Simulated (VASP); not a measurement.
# Si2Mo in VASP: single point with PBE

Aim: the single point of Si2Mo with PBE.

Everything below comes from runs of VASP 6.6.1. Logs are shortened: lines on timing, memory, paths and dates and some standing lists are left out, and cuts for length are marked.

### Step 1. The cell of the first run

The cell holds a slab with vacuum, 6 atoms: a = 3.217 Å, b = 3.217 Å, c = 24.870 Å, α = 90.00°, β = 90.00°, γ = 90.00°.

### Step 2. Single point, PBE

INCAR

```
PREC = Accurate
ENCUT = 400
EDIFF = 1E-6
ISMEAR = 1
SIGMA = 0.1
LREAL = False
LASPH = True
NELM = 120
ALGO = Normal
ISIF = 2
LWAVE = False
LCHARG = True
LDIPOL = True
IDIPOL = 3
DIPOL = 0.5 0.5 0.370
GGA = PE
LELF = True
LVHAR = True
LVACPOTAV = True
NBANDS = 31
GGA_COMPAT = False
NELMDL = -8
```

KPOINTS

```
regular mesh
0
Gamma
  16 16 1
```

POSCAR

```
Si2Mo
1.0
    3.2165956306      0.0000000000      0.0000000000
    0.0000000000      3.2165956306      0.0000000000
    0.0000000000      0.0000000000     24.8702485395
Si Mo
4 2
Direct
    0.0000000000      0.0000000000      0.2412521126
    0.0000000000      1.0000000000      0.3422211784
    0.5000000000      0.5000000000      0.3948160496
    0.5000000000      0.5000000000      0.5040220311
    0.5000000000      0.5000000000      0.2888919471
    0.0000000000      0.0000000000      0.4463883831
```

Potentials or basis: VASP PAW PBE potentials, release 64 (Si, Mo_sv).

The run is started by

```bash
$ cat potpaw_PBE.64/Si/POTCAR potpaw_PBE.64/Mo_sv/POTCAR > POTCAR
$ mpirun -np 1 vasp_std > vasp.out
```

OUTCAR:

```text
PREC = Accurate
   ENCUT = 400
   EDIFF = 1E-6
   ISMEAR = 1
   LREAL = False
   LASPH = True
   NELM = 120
   ISIF = 2
   GGA = PE
   NELMDL = -8

 ion  position               nearest neighbor table
   1  0.000  0.000  0.241-   2 2.51   5 2.56   5 2.56   5 2.56   5 2.56
   2  0.000  0.000  0.342-   1 2.51   6 2.59   3 2.62   3 2.62   3 2.62   3 2.62   5 2.63   5 2.63
                             5 2.63   5 2.63
   3  0.500  0.500  0.395-   6 2.61   6 2.61   6 2.61   6 2.61   2 2.62   2 2.62   2 2.62   2 2.62
                             5 2.63   4 2.72
   4  0.500  0.500  0.504-   6 2.69   6 2.69   6 2.69   6 2.69   3 2.72
   5  0.500  0.500  0.289-   1 2.56   1 2.56   1 2.56   1 2.56   2 2.63   2 2.63   2 2.63   2 2.63
                             3 2.63
   6  0.000  0.000  0.446-   2 2.59   3 2.61   3 2.61   3 2.61   3 2.61   4 2.69   4 2.69   4 2.69
                             4 2.69

  LATTYP: Found a simple tetragonal cell.
 ALAT       =     3.2165956306
 C/A-ratio  =     7.7318542321

  Lattice vectors:

 A1 = (   3.2165956306,   0.0000000000,   0.0000000000)
 A2 = (   0.0000000000,   3.2165956306,   0.0000000000)
 A3 = (   0.0000000000,   0.0000000000,  24.8702485395)

Analysis of symmetry for initial positions (statically):
=====================================================================
 Subroutine PRICEL returns:
 Original cell was already a primitive cell.

 Routine SETGRP: Setting up the symmetry group for a
 simple tetragonal supercell.

 Subroutine GETGRP returns: Found  8 space group operations
 (whereof  8 operations were pure point group operations)
 out of a pool of 16 trial point group operations.

The static configuration has the point symmetry C_4v.

Analysis of symmetry for dynamics (positions and initial velocities):
=====================================================================
 Subroutine PRICEL returns:
 Original cell was already a primitive cell.

 Routine SETGRP: Setting up the symmetry group for a
 simple tetragonal supercell.

 Subroutine GETGRP returns: Found  8 space group operations
 (whereof  8 operations were pure point group operations)
 out of a pool of 16 trial point group operations.

The dynamic configuration has the point symmetry C_4v.

 Subroutine INISYM returns: Found  8 space group operations
 (whereof  8 operations are pure point group operations),
 and found     1 'primitive' translations

----------------------------------------------------------------------------------------

                                     Primitive cell

  volume of cell :     257.3197

[... 106 lines left out ...]
   PSTRESS=    0.0 pullay stress
   NELECT =      44.0000    total number of electrons
   NUPDOWN=      -1.0000    fix difference up-down
   EMIN   =  10.00;   EMAX   =-10.00  energy-range for DOS
   EFERMI =   0.00;   METHOD = LEGACY
   ISMEAR =     1;   SIGMA  =   0.10  broadening in eV -4-tet -1-fermi 0-gaus
   EFERMI_NEDOS =   21; number of points for ismear=-14 and -15
   IALGO  =     38    algorithm
   IMIX   =      4    mixing-type and parameters
     AMIX     =   0.40;   BMIX     =  1.00
     AMIX_MAG =   1.60;   BMIX_MAG =  1.00
  volume/ion in A,a.u.               =      42.89       289.41
  Fermi-wavevector in a.u.,A,eV,Ry     =   0.908660  1.717118 11.233825  0.825663
  Thomas-Fermi vector in A             =   2.032612
   LORBIT       =      0    0 simple, 1 ext, 2 COOP (PROOUT), +10 PAW based schemes
   GGA     = PE    functional components
   LHFCALC =     F    Hartree Fock is set to
   AEXX    =    0.0000 exact exchange contribution
   IVDW    =     0    specifies the selected vdW correction
   LEPSILON=     F    determine dielectric tensor
   LRPA    =     F    only Hartree local field effects (RPA)
 non-spin polarized calculation
 Methfessel and Paxton  Order N= 1 SIGMA  =   0.10
  energy-cutoff  :      400.00
  volume of cell :      257.32
 maximum number of plane-waves:      4737
 NGX is ok and might be reduce to    24
   NGX = 11   NGY = 11   NGZ = 81

 dipolmoment           0.000000      0.000000     -0.013553 electrons x Angstroem

 number of electron      44.0000004 magnetization

 dipolmoment           0.000000      0.000000      0.011559 electrons x Angstroem

 Free energy of the ion-electron system (eV)
  ---------------------------------------------------
  ext. energy  EPLUGINS =         0.00000000
  ---------------------------------------------------
  free energy    TOTEN  =       -43.45218491 eV

  energy without entropy =      -43.45357281  energy(sigma->0) =      -43.45264754

 E-fermi :   0.7281     XC(G=0):  -4.7840

 val. band max:        0.7145326405   @ k =   0.3750   0.0000   0.0000
 cond. band min:       0.7348125459   @ k =   0.5000   0.0000   0.0000
 fundamental gap:      0.0202799054
 Fermi energy:         0.7281255238

 k-point     1 :       0.0000    0.0000    0.0000
  band No.  band energies     occupation
      1     -59.8339      2.00000
      2     -59.7841      2.00000
      3     -33.9527      2.00000
      4     -33.9411      2.00000
      5     -33.9346      2.00000
      6     -33.9346      2.00000
[... 805 lines left out ...]
     30       5.0901      0.00000
     31       6.1043      0.00000

 [... further k-points ...]

------------------------ aborting loop because EDIFF is reached ----------------------------------------

  FORCE on cell =-STRESS in cart. coord.  units (eV):
  Direction    XX          YY          ZZ          XY          YZ          ZX
  --------------------------------------------------------------------------------------
  -------------------------------------------------------------------------------------
  Total       -1.4266632     -1.4266632     -3.4848548      0.0000000      0.0000000      0.0000000
  in kB       -8.8829861     -8.8829861    -21.6981248      0.0000000      0.0000000      0.0000000
  external PRESSURE =     -13.1546990 kB  Pullay stress =       0.0000000 kB

 VOLUME and BASIS-vectors are now :
 -----------------------------------------------------------------------------
  energy-cutoff  :      400.00
  volume of cell :      257.32
      direct lattice vectors                 reciprocal lattice vectors
     3.216595631  0.000000000  0.000000000     0.310887695  0.000000000  0.000000000
     0.000000000  3.216595631  0.000000000     0.000000000  0.310887695  0.000000000
     0.000000000  0.000000000 24.870248540     0.000000000  0.000000000  0.040208685

 POSITION                                       TOTAL-FORCE (eV/Angst)
 -----------------------------------------------------------------------------------
      0.00000      0.00000      6.00000        -0.000000      0.000000     -0.107040
      0.00000      0.00000      8.51113        -0.000000      0.000000      0.182995
      1.60830      1.60830      9.81917        -0.000000      0.000000      0.386546
      1.60830      1.60830     12.53515        -0.000000      0.000000     -1.152225
      1.60830      1.60830      7.18481        -0.000000     -0.000000      0.304764
      0.00000      0.00000     11.10179         0.000000      0.000000      0.384961
 -----------------------------------------------------------------------------------
    total drift:                                0.000000     -0.000000      0.000317

  FREE ENERGIE OF THE ION-ELECTRON SYSTEM (eV)
  ---------------------------------------------------
  free  energy   TOTEN  =       -43.4521849054 eV

  energy  without entropy=      -43.4535728138  energy(sigma->0) =      -43.45264754

 vacuum level on the upper side and lower side of the slab         5.352         5.150
```

OSZICAR:

```text
N       E                     dE             d eps       ncg     rms          rms(c)
DAV:   1     0.241811803149E+03    0.24181E+03   -0.21223E+04  3622   0.953E+02
DAV:   2    -0.340154976977E+02   -0.27583E+03   -0.26913E+03  3520   0.260E+02
DAV:   3    -0.456089091671E+02   -0.11593E+02   -0.11213E+02  3516   0.470E+01
[... 22 lines left out ...]
DAV:  26    -0.434521731506E+02   -0.56052E-05   -0.39649E-07  2604   0.174E-03    0.888E-04
DAV:  27    -0.434521783912E+02   -0.52406E-05   -0.25006E-07  2452   0.122E-03    0.660E-04
DAV:  28    -0.434521812971E+02   -0.29059E-05   -0.14333E-07  2456   0.936E-04    0.428E-04
DAV:  29    -0.434521841981E+02   -0.29009E-05   -0.11242E-07  2401   0.877E-04    0.258E-04
DAV:  30    -0.434521849054E+02   -0.70737E-06   -0.25063E-08  2381   0.438E-04
   1 F= -.43452185E+02 E0= -.43452648E+02  d E =0.138791E-02
```

stdout:

```text
POSCAR found type information on POSCAR SiMo
 POSCAR found :  2 types and       6 ions
 scaLAPACK will be used
 LDA part: xc-table for (Slater+PW92), standard interpolation
 POSCAR, INCAR and KPOINTS ok, starting setup
 FFT: planning ... GRIDC
 FFT: planning ... GRID_SOFT
 FFT: planning ... GRID
 WAVECAR not read
 entering main loop
 -----------------------------------------------------------------------------
|                                                                             |
|           W    W    AA    RRRRR   N    N  II  N    N   GGGG   !!!           |
|           W    W   A  A   R    R  NN   N  II  NN   N  G    G  !!!           |
|           W    W  A    A  R    R  N N  N  II  N N  N  G       !!!           |
|           W WW W  AAAAAA  RRRRR   N  N N  II  N  N N  G  GGG   !            |
|           WW  WW  A    A  R   R   N   NN  II  N   NN  G    G                |
|           W    W  A    A  R    R  N    N  II  N    N   GGGG   !!!           |
|                                                                             |
|     Did not find any points to average over, which means that no vacuum     |
|     field-free region was found. Please increase the size of  your cell     |
|     in the dimension of the dipole correction to obtain accurate            |
|     workfunction values.                                                    |
|                                                                             |
 -----------------------------------------------------------------------------
```

Wall time 6 min (1 thread of Intel Xeon (Emerald Rapids), shared host); peak memory 0.42 GiB.

What came out:

```yaml
Free_energy: -43.4522 eV
Largest_force: 1.152 eV/Å
Band_gap_on_the_k_mesh: zero (bands 22 and 23 overlap by 0.66 eV)
```

Forces on the atoms (eV/Å):
```
Si   0.000  0.000 -0.107
Si   0.000  0.000  0.183
Si   0.000  0.000  0.387
Si   0.000  0.000 -1.152
Mo   0.000  0.000  0.305
Mo   0.000  0.000  0.385
```

Levels at points of the mesh, in eV from the Fermi level:
| k point | band 19 | band 20 | band 21 | band 22 | band 23 | band 24 | band 25 | band 26 |
| --- | --- | --- | --- | --- | --- | --- | --- | --- |
| (0.00, 0.00, 0.00) | -0.57 | -0.57 | 0.47 | 0.51 | 0.86 | 1.27 | 1.27 | 1.52 |
| (0.50, 0.00, 0.00) | -1.88 | -1.61 | -0.41 | -0.18 | -0.09 | 0.01 | 2.33 | 2.47 |
| (0.50, 0.50, 0.00) | -1.93 | -1.72 | -1.49 | -1.49 | 1.08 | 1.11 | 2.39 | 2.57 |

The gap in the log of VASP goes by the Fermi energy; the results here count the filled bands.